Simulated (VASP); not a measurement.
# I in VASP: further runs

I is run at these levels: PBE; tasks: electric field gradients.

Program: VASP 6.6.1. These are calculated values, not measurements. Logs are shortened: lines on timing, memory, paths and dates and some standing lists are left out, and cuts for length are marked.

### Step 1. The cell of the first run

It takes space group Pm-3m (No. 221, cubic). The conventional cell has a = 3.464 Å, b = 3.464 Å, c = 3.464 Å, α = 90.00°, β = 90.00°, γ = 90.00°. I (site symmetry m-3m) has 6 I at 3.46 Å within 4.6 Å.

### Step 2. Electric field gradients, PBE

INCAR

```
PREC     = Accurate       # precision mode
ENCUT    = 400            # plane-wave cutoff, eV
EDIFF    = 1E-8           # SCF threshold, eV
ISMEAR   = -1             # smearing method
SIGMA    = 0.05           # smearing width, eV
LREAL    = False          # projectors in reciprocal space
LASPH    = True           # aspherical terms in the spheres
NELM     = 120            # most SCF steps
ALGO     = Normal         # electronic algorithm
ISIF     = 2              # what is computed and relaxed
LWAVE    = False          # write WAVECAR
LCHARG   = False          # write CHGCAR
GGA      = PE             # functional
LEFG     = True         
NBANDS   = 10             # bands
GGA_COMPAT= False
```

KPOINTS

```
Automatic mesh
0
Gamma
  4 4 4
```

POSCAR

```
I
1.0
    3.4643880515      0.0000000000      0.0000000000
    0.0000000000      3.4643880515      0.0000000000
    0.0000000000      0.0000000000      3.4643880515
I
1
Direct
    0.0000000000      0.0000000000      0.0000000000
```

Potentials or basis: VASP PAW PBE potentials, release 64 (I).

Launch:

```bash
$ cat potpaw_PBE.64/I/POTCAR > POTCAR
$ mpirun -np 1 vasp_std > vasp.out
```

OUTCAR:

```text
PREC = Accurate
   ENCUT = 400
   EDIFF = 1E-8
   ISMEAR = -1
   LREAL = False
   LASPH = True
   NELM = 120
   ISIF = 2
   GGA = PE

 ion  position               nearest neighbor table
   1  0.000  0.000  0.000-

  LATTYP: Found a simple cubic cell.
 ALAT       =     3.4643880515

  Lattice vectors:

 A1 = (   3.4643880515,   0.0000000000,   0.0000000000)
 A2 = (   0.0000000000,   3.4643880515,   0.0000000000)
 A3 = (   0.0000000000,   0.0000000000,   3.4643880515)

Analysis of symmetry for initial positions (statically):
=====================================================================
 Subroutine PRICEL returns:
 Original cell was already a primitive cell.

 Routine SETGRP: Setting up the symmetry group for a
 simple cubic supercell.

 Subroutine GETGRP returns: Found 48 space group operations
 (whereof 48 operations were pure point group operations)
 out of a pool of 48 trial point group operations.

The static configuration has the point symmetry O_h .

Analysis of symmetry for dynamics (positions and initial velocities):
=====================================================================
 Subroutine PRICEL returns:
 Original cell was already a primitive cell.

 Routine SETGRP: Setting up the symmetry group for a
 simple cubic supercell.

 Subroutine GETGRP returns: Found 48 space group operations
 (whereof 48 operations were pure point group operations)
 out of a pool of 48 trial point group operations.

The dynamic configuration has the point symmetry O_h .

 Subroutine INISYM returns: Found 48 space group operations
 (whereof 48 operations are pure point group operations),
 and found     1 'primitive' translations

----------------------------------------------------------------------------------------

                                     Primitive cell

  volume of cell :      41.5795

  direct lattice vectors                    reciprocal lattice vectors
     3.464388051  0.000000000  0.000000000     0.288651267  0.000000000  0.000000000
     0.000000000  3.464388051  0.000000000     0.000000000  0.288651267  0.000000000
     0.000000000  0.000000000  3.464388051     0.000000000  0.000000000  0.288651267

  length of vectors
     3.464388051  3.464388051  3.464388051     0.288651267  0.288651267  0.288651267

  position of ions in fractional coordinates (direct lattice)
     0.000000000  0.000000000  0.000000000

  ion indices of the primitive-cell ions
   primitive index   ion index
                 1           1

----------------------------------------------------------------------------------------

 KPOINTS: Automatic mesh

Automatic generation of k-mesh.
 Grid dimensions read from file:
 generate k-points for:    4    4    4

 Generating k-lattice:

  Cartesian coordinates                     Fractional coordinates (reciprocal lattice)
     0.072162817  0.000000000  0.000000000     0.250000000  0.000000000  0.000000000
     0.000000000  0.072162817  0.000000000     0.000000000  0.250000000  0.000000000
     0.000000000  0.000000000  0.072162817     0.000000000  0.000000000  0.250000000

  Length of vectors
     0.072162817  0.072162817  0.072162817

  Shift w.r.t. Gamma in fractional coordinates (k-lattice)
     0.000000000  0.000000000  0.000000000

 Subroutine IBZKPT returns following result:
 ===========================================

 Found     10 irreducible k-points:

 Following reciprocal coordinates:
            Coordinates               Weight
  0.000000  0.000000  0.000000      1.000000
  0.250000  0.000000  0.000000      6.000000
  0.500000  0.000000  0.000000      3.000000
  0.250000  0.250000  0.000000     12.000000
  0.500000  0.250000  0.000000     12.000000
  0.500000  0.500000  0.000000      3.000000
  0.250000  0.250000  0.250000      8.000000
  0.500000  0.250000  0.250000     12.000000
  0.500000  0.500000  0.250000      6.000000
  0.500000  0.500000  0.500000      1.000000
   k-points           NKPTS =     10   k-points in BZ     NKDIM =     10   number of bands    NBANDS=     10
   number of dos      NEDOS =    301   number of ions     NIONS =      1
   total plane-waves  NPLWV =  13824
   dimension x,y,z NGX =    24 NGY =   24 NGZ =   24
   dimension x,y,z NGXF=    48 NGYF=   48 NGZF=   48
   ions per type =               1
   NGX,Y,Z   is equivalent  to a cutoff of  11.52, 11.52, 11.52 a.u.
   NGXF,Y,Z  is equivalent  to a cutoff of  23.03, 23.03, 23.03 a.u.
 SYSTEM =  unknown system
   PREC   = accura    normal or accurate (medium, high low for compatibility)
   ISTART =      0    job   : 0-new  1-cont  2-samecut
   ICHARG =      2    charge: 1-file 2-atom 10-const
   ISPIN  =      1    spin polarized calculation?
   LNONCOLLINEAR =      F non collinear calculations
   LSORBIT =      F    spin-orbit coupling
   LASPH  =      T    aspherical Exc in radial PAW
   ENCUT  =  400.0 eV  29.40 Ry    5.42 a.u.   5.65  5.65  5.65*2*pi/ulx,y,z
   NELM   =    120;   NELMIN=  2; NELMDL= -5     # of ELM steps
   EDIFF  = 0.1E-07   stopping-criterion for ELM
   LREAL  =      F    real-space projection
   EDIFFG = 0.1E-06   stopping-criterion for IOM
   NSW    =      0    number of steps for IOM
   IBRION =     -1    ionic relax: 0-MD 1-quasi-New 2-CG
   NFREE  =      0    steps in history (QN), initial steepest desc. (CG)
   ISIF   =      2    stress and relaxation
   ISYM   =      2    0-nonsym 1-usesym 2-fastsym
   POTIM  = 0.5000    time-step for ionic-motion
   TEBEG  =    0.0;   TEEND  =   0.0 temperature during run
   PSTRESS=    0.0 pullay stress
   NELECT =       7.0000    total number of electrons
   NUPDOWN=      -1.0000    fix difference up-down
   EMIN   =  10.00;   EMAX   =-10.00  energy-range for DOS
   EFERMI =   0.00;   METHOD = LEGACY
   ISMEAR =    -1;   SIGMA  =   0.05  broadening in eV -4-tet -1-fermi 0-gaus
   EFERMI_NEDOS =   21; number of points for ismear=-14 and -15
   IALGO  =     38    algorithm
   IMIX   =      4    mixing-type and parameters
     AMIX     =   0.40;   BMIX     =  1.00
     AMIX_MAG =   1.60;   BMIX_MAG =  1.00
  volume/ion in A,a.u.               =      41.58       280.59
  Fermi-wavevector in a.u.,A,eV,Ry     =   0.903957  1.708231 11.117834  0.817138
  Thomas-Fermi vector in A             =   2.027345
   LORBIT       =      0    0 simple, 1 ext, 2 COOP (PROOUT), +10 PAW based schemes
   GGA     = PE    functional components
   LHFCALC =     F    Hartree Fock is set to
   AEXX    =    0.0000 exact exchange contribution
   IVDW    =     0    specifies the selected vdW correction
   LEPSILON=     F    determine dielectric tensor
   LRPA    =     F    only Hartree local field effects (RPA)
 non-spin polarized calculation
  energy-cutoff  :      400.00
  volume of cell :       41.58
 maximum number of plane-waves:       770
 NGX is ok and might be reduce to    24
   NGX = 11   NGY = 11   NGZ = 11

 number of electron       6.9999998 magnetization

 Free energy of the ion-electron system (eV)
  ---------------------------------------------------
  ext. energy  EPLUGINS =         0.00000000
  ---------------------------------------------------
  free energy    TOTEN  =        -1.38889567 eV

  energy without entropy =       -1.37938980  energy(sigma->0) =       -1.38414273

 E-fermi :   3.5379     XC(G=0):  -8.1581

 val. band max:        3.3575390601   @ k =   0.2500   0.0000   0.0000
 cond. band min:       3.6522697686   @ k =   0.2500   0.2500   0.0000
 fundamental gap:      0.2947307085
 Fermi energy:         3.5378545252

 k-point     1 :       0.0000    0.0000    0.0000
  band No.  band energies     occupation
      1     -10.2496      2.00000
      2       3.0537      1.99988
      3       3.0537      1.99988
      4       3.0537      1.99988
      5       8.6618      0.00000
      6       9.8010      0.00000
      7       9.8010      0.00000
      8      18.9252      0.00000
      9      18.9252      0.00000
     10      18.9252      0.00000

 k-point     2 :       0.2500    0.0000    0.0000
  band No.  band energies     occupation
      1      -9.8823      2.00000
      2       0.4302      2.00000
      3       3.3575      1.94713
      4       3.3575      1.94713
      5       9.6639      0.00000
      6      10.3105      0.00000
      7      13.2054      0.00000
      8      15.3376      0.00000
      9      15.3376      0.00000
     10      16.9345      0.00000

 k-point     3 :       0.5000    0.0000    0.0000
  band No.  band energies     occupation
      1      -9.4360      2.00000
      2      -1.3493      2.00000
      3       3.7035      0.07023
      4       3.7035      0.07023
      5      11.0652      0.00000
      6      11.0811      0.00000
      7      12.7218      0.00000
      8      13.6674      0.00000
      9      13.6674      0.00000
     10      15.4140      0.00000

 k-point     4 :       0.2500    0.2500    0.0000
  band No.  band energies     occupation
      1      -9.5187      2.00000
      2       0.7506      2.00000
      3       0.8773      2.00000
      4       3.6523      0.18419
      5      10.2579      0.00000
      6      11.0649      0.00000
      7      14.2470      0.00000
      8      14.4913      0.00000
      9      15.5313      0.00000
     10      16.1690      0.00000

 k-point     5 :       0.5000    0.2500    0.0000
  band No.  band energies     occupation
      1      -9.0778      2.00000
      2      -0.9444      2.00000
      3       1.2797      2.00000
      4       3.9857      0.00026
      5       9.0009      0.00000
      6      11.6375      0.00000
      7      14.1758      0.00000
      8      14.6657      0.00000
      9      14.9659      0.00000
     10      16.5363      0.00000

 k-point     6 :       0.5000    0.5000    0.0000
  band No.  band energies     occupation
      1      -8.6451      2.00000
      2      -0.4427      2.00000
      3      -0.4427      2.00000
      4       4.3019      0.00000
      5       7.0881      0.00000
      6      12.5829      0.00000
      7      14.9384      0.00000
      8      14.9384      0.00000
      9      15.5720      0.00000
     10      15.5720      0.00000

 k-point     7 :       0.2500    0.2500    0.2500
  band No.  band energies     occupation
      1      -9.1582      2.00000
      2       1.0868      2.00000
      3       1.2305      2.00000
      4       1.2305      2.00000
      5      10.4321      0.00000
      6      12.0025      0.00000
      7      12.0025      0.00000
      8      14.9865      0.00000
      9      14.9865      0.00000
     10      16.0602      0.00000

 k-point     8 :       0.5000    0.2500    0.2500
  band No.  band energies     occupation
      1      -8.7219      2.00000
      2      -0.5544      2.00000
      3       1.6014      2.00000
      4       1.6495      2.00000
      5       9.1755      0.00000
      6      10.2258      0.00000
      7      12.3460      0.00000
      8      15.4839      0.00000
      9      16.4735      0.00000
     10      16.8751      0.00000

 k-point     9 :       0.5000    0.5000    0.2500
  band No.  band energies     occupation
      1      -8.2922      2.00000
      2      -0.0775      2.00000
      3      -0.0775      2.00000
      4       2.0334      2.00000
      5       7.7209      0.00000
      6      10.6828      0.00000
      7      10.6828      0.00000
      8      14.5243      0.00000
      9      16.5111      0.00000
     10      21.3838      0.00000

 k-point    10 :       0.5000    0.5000    0.5000
  band No.  band energies     occupation
      1      -7.8669      2.00000
      2       0.3595      2.00000
      3       0.3595      2.00000
      4       0.3595      2.00000
      5       8.8156      0.00000
      6       8.8156      0.00000
      7       8.8156      0.00000
      8      11.9608      0.00000
      9      22.8722      0.00000
     10      22.8724      0.00000

------------------------ aborting loop because EDIFF is reached ----------------------------------------

  FORCE on cell =-STRESS in cart. coord.  units (eV):
  Direction    XX          YY          ZZ          XY          YZ          ZX
  --------------------------------------------------------------------------------------
  -------------------------------------------------------------------------------------
  Total       -0.2587777     -0.2587777     -0.2587777     -0.0000000     -0.0000000      0.0000000
  in kB       -9.9714375     -9.9714375     -9.9714375     -0.0000000     -0.0000000      0.0000000
  external PRESSURE =      -9.9714375 kB  Pullay stress =       0.0000000 kB

 VOLUME and BASIS-vectors are now :
 -----------------------------------------------------------------------------
  energy-cutoff  :      400.00
  volume of cell :       41.58
      direct lattice vectors                 reciprocal lattice vectors
     3.464388051  0.000000000  0.000000000     0.288651267  0.000000000  0.000000000
     0.000000000  3.464388051  0.000000000     0.000000000  0.288651267  0.000000000
     0.000000000  0.000000000  3.464388051     0.000000000  0.000000000  0.288651267

 POSITION                                       TOTAL-FORCE (eV/Angst)
 -----------------------------------------------------------------------------------
      0.00000      0.00000      0.00000         0.000000      0.000000      0.000000
 -----------------------------------------------------------------------------------
    total drift:                               -0.000000      0.000000      0.000000

  FREE ENERGIE OF THE ION-ELECTRON SYSTEM (eV)
  ---------------------------------------------------
  free  energy   TOTEN  =        -1.3888956695 eV

  energy  without entropy=       -1.3793897985  energy(sigma->0) =       -1.38414273

 Electric field gradients (V/A^2)
---------------------------------------------------------------------
 ion       V_xx      V_yy      V_zz      V_xy      V_xz      V_yz
---------------------------------------------------------------------
   1       0.000     0.000    -0.000    -0.000     0.000     0.000
---------------------------------------------------------------------

 Electric field gradients after diagonalization (V/A^2)
 (convention: |V_zz| > |V_xx| > |V_yy|)
----------------------------------------------------------------------
 ion       V_xx      V_yy      V_zz     asymmetry (V_yy - V_xx)/ V_zz
----------------------------------------------------------------------
   1       0.000     0.000    -0.000       0.017
----------------------------------------------------------------------

           NMR quadrupolar parameters

 Cq : quadrupolar parameter    Cq=e*Q*V_zz/h
 eta: asymmetry parameters     (V_yy - V_xx)/ V_zz
 Q  : nuclear electric quadrupole moment in mb (millibarn)
----------------------------------------------------------------------
 ion       Cq(MHz)       eta       Q (mb)
----------------------------------------------------------------------
   1      -0.000       0.017       1.000
----------------------------------------------------------------------
```

Run time: 6.1 s. Hardware: 1 thread of Intel Xeon 8481C, shared host; peak memory 0.13 GiB.

What came out:

```
Free energy                             : -1.3889 eV
Pressure                                : -1.0 GPa
Band gap on the k mesh                  : zero (an odd number of electrons rules out a gap without spin polarisation)
Largest electric field gradient by atom : under 0.05 V/Å² on every atom
```

Levels at points of the mesh, in eV from the Fermi level:
```tsv
k point	band 2	band 3	band 4	band 5	band 6	band 7
(0.00, 0.00, 0.00)	-0.48	-0.48	-0.48	5.12	6.26	6.26
(0.50, 0.00, 0.00)	-4.89	0.17	0.17	7.53	7.54	9.18
(0.50, 0.50, 0.00)	-3.98	-3.98	0.76	3.55	9.05	11.40
(0.50, 0.50, 0.50)	-3.18	-3.18	-3.18	5.28	5.28	5.28
```

Caveat: the k points lie up to 0.45 Å⁻¹ apart, too coarse for converged energies and pressures of a metal; spin-orbit coupling is left out, which moves the levels of the heavy elements; an odd number of electrons without spin polarisation forces a metal; a magnetic or distorted state may lie lower.

### Step 3. Electric field gradients, PBE

INCAR

```
ALGO = Normal
EDIFF = 1E-8
ENCUT = 400
GGA = PE
GGA_COMPAT = F
ISIF = 2
ISMEAR = -1
LASPH = T
LCHARG = F
LEFG = T
LREAL = F
LWAVE = F
NBANDS = 10
NELM = 120
PREC = Accurate
SIGMA = 0.05
```

KPOINTS

```
k-points
0
Gamma
  18 18 18
```

POSCAR is that of step 2.

Potentials or basis: VASP PAW PBE potentials, release 64 (I).

Launch:

```bash
$ cat potpaw_PBE.64/I/POTCAR > POTCAR
$ mpirun -np 1 vasp_std > vasp.out
```

OUTCAR:

```text
EDIFF = 1E-8
   ENCUT = 400
   GGA = PE
   ISIF = 2
   ISMEAR = -1
   LASPH = T
   LREAL = F
   NELM = 120
   PREC = Accurate

 ion  position               nearest neighbor table
   1  0.000  0.000  0.000-

  LATTYP: Found a simple cubic cell.
 ALAT       =     3.4643880515

  Lattice vectors:

 A1 = (   3.4643880515,   0.0000000000,   0.0000000000)
 A2 = (   0.0000000000,   3.4643880515,   0.0000000000)
 A3 = (   0.0000000000,   0.0000000000,   3.4643880515)
[... 517 lines left out ...]
    total drift:                               -0.000000      0.000000      0.000000

  FREE ENERGIE OF THE ION-ELECTRON SYSTEM (eV)
  ---------------------------------------------------
  free  energy   TOTEN  =        -1.2046001771 eV

  energy  without entropy=       -1.1944047467  energy(sigma->0) =       -1.19950246

 Electric field gradients (V/A^2)
---------------------------------------------------------------------
 ion       V_xx      V_yy      V_zz      V_xy      V_xz      V_yz
---------------------------------------------------------------------
   1      -0.000    -0.000    -0.000    -0.000     0.000    -0.000
---------------------------------------------------------------------

 Electric field gradients after diagonalization (V/A^2)
 (convention: |V_zz| > |V_xx| > |V_yy|)
----------------------------------------------------------------------
 ion       V_xx      V_yy      V_zz     asymmetry (V_yy - V_xx)/ V_zz
----------------------------------------------------------------------
   1      -0.000    -0.000    -0.000      -0.097
----------------------------------------------------------------------

           NMR quadrupolar parameters

 Cq : quadrupolar parameter    Cq=e*Q*V_zz/h
 eta: asymmetry parameters     (V_yy - V_xx)/ V_zz
 Q  : nuclear electric quadrupole moment in mb (millibarn)
----------------------------------------------------------------------
 ion       Cq(MHz)       eta       Q (mb)
----------------------------------------------------------------------
   1      -0.000      -0.097       1.000
----------------------------------------------------------------------
```

stdout:

```text
POSCAR found type information on POSCAR I
 POSCAR found :  1 types and       1 ions
 scaLAPACK will be used
 LDA part: xc-table for (Slater+PW92), standard interpolation
 POSCAR, INCAR and KPOINTS ok, starting setup
 FFT: planning ... GRIDC
 FFT: planning ... GRID_SOFT
 FFT: planning ... GRID
 WAVECAR not read
 entering main loop
ion   1
```

It took 32 s on 1 thread of Intel Xeon (Emerald Rapids), shared host; peak memory 0.18 GiB.

What came out:

* Free energy: -1.2046 eV
* Pressure: -0.1 GPa
* Band gap on the k mesh: zero (an odd number of electrons rules out a gap without spin polarisation)
* Largest electric field gradient by atom: under 0.05 V/Å² on every atom

Levels at points of the mesh, in eV from the Fermi level:
```
           k point  band 1  band 2  band 3  band 4  band 5  band 6  band 7  band 8  band 9
(0.00, 0.00, 0.00)  -13.44   -0.14   -0.14   -0.14    5.46    6.61    6.61   15.73   15.73
(0.50, 0.00, 0.00)  -12.63   -4.54    0.51    0.51    7.87    7.88    9.51   10.47   10.47
(0.50, 0.50, 0.00)  -11.83   -3.64   -3.64    1.11    3.88    9.39   11.74   11.74   12.37
(0.50, 0.50, 0.50)  -11.06   -2.83   -2.83   -2.83    5.62    5.62    5.62    8.75   19.68
```

Caveat: spin-orbit coupling is left out, which moves the levels of the heavy elements; an odd number of electrons without spin polarisation forces a metal; a magnetic or distorted state may lie lower.

(Continued in part 2 of 2.)

The gap in the log of VASP goes by the Fermi energy; the results here count the filled bands.